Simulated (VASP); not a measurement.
Here is a VASP 6.6.1 calculation.

The input INCAR:

```
PREC     = Accurate       # precision mode
ENCUT    = 400            # plane-wave cutoff, eV
EDIFF    = 1E-6           # SCF threshold, eV
ISMEAR   = 0              # smearing method
SIGMA    = 0.02           # smearing width, eV
LREAL    = F              # projectors in reciprocal space
LASPH    = T              # aspherical terms in the spheres
NELM     = 120            # most SCF steps
ALGO     = Normal         # electronic algorithm
ISIF     = 2              # what is computed and relaxed
LWAVE    = F              # write WAVECAR
LCHARG   = F              # write CHGCAR
LDIPOL   = T            
IDIPOL   = 3            
DIPOL    = 0.5 0.5 0.500
GGA      = PE             # functional
IVDW     = 12             # dispersion correction
NBANDS   = 16             # bands
GGA_COMPAT= F            
NELMDL   = -8
```

The input KPOINTS:

```
regular mesh
0
Gamma
  9 9 1
```

File POSCAR:

```
InP
1.0
    4.1430000000      0.0000000000      0.0000000000
   -2.0715000000      3.5879432479      0.0000000000
    0.0000000000      0.0000000000     28.0000000000
In P
1 1
Direct
    0.3333333333      0.6666666667      0.5101964286
    0.6666666667      0.3333333333      0.4898035714
```

Potentials or basis: VASP PAW PBE potentials, release 64 (In_d, P).

Launch:

```bash
$ cat potpaw_PBE.64/In_d/POTCAR potpaw_PBE.64/P/POTCAR > POTCAR
$ mpirun -np 1 vasp_std > vasp.out
```

Problem. Predict the largest force.

Solution. 0.025 eV/Å.

Problem. Predict the dispersion energy per atom.

Solution. -0.134 eV.

Problem. What does it give for the band gap on the k mesh?

Solution. 1.49 eV.

Forces in eV/Å, atoms in the order of the input:
```
In   0.000  0.000 -0.025
P    0.000  0.000  0.025
```

Caveat: spin-orbit coupling is left out, which moves the levels of the heavy elements.

The PBE+D3(BJ) single point behind this (2 atoms in its input) took 4.1 min of wall time on one MPI rank of Intel Xeon (Emerald Rapids). The host was shared with other jobs, which can slow a run.
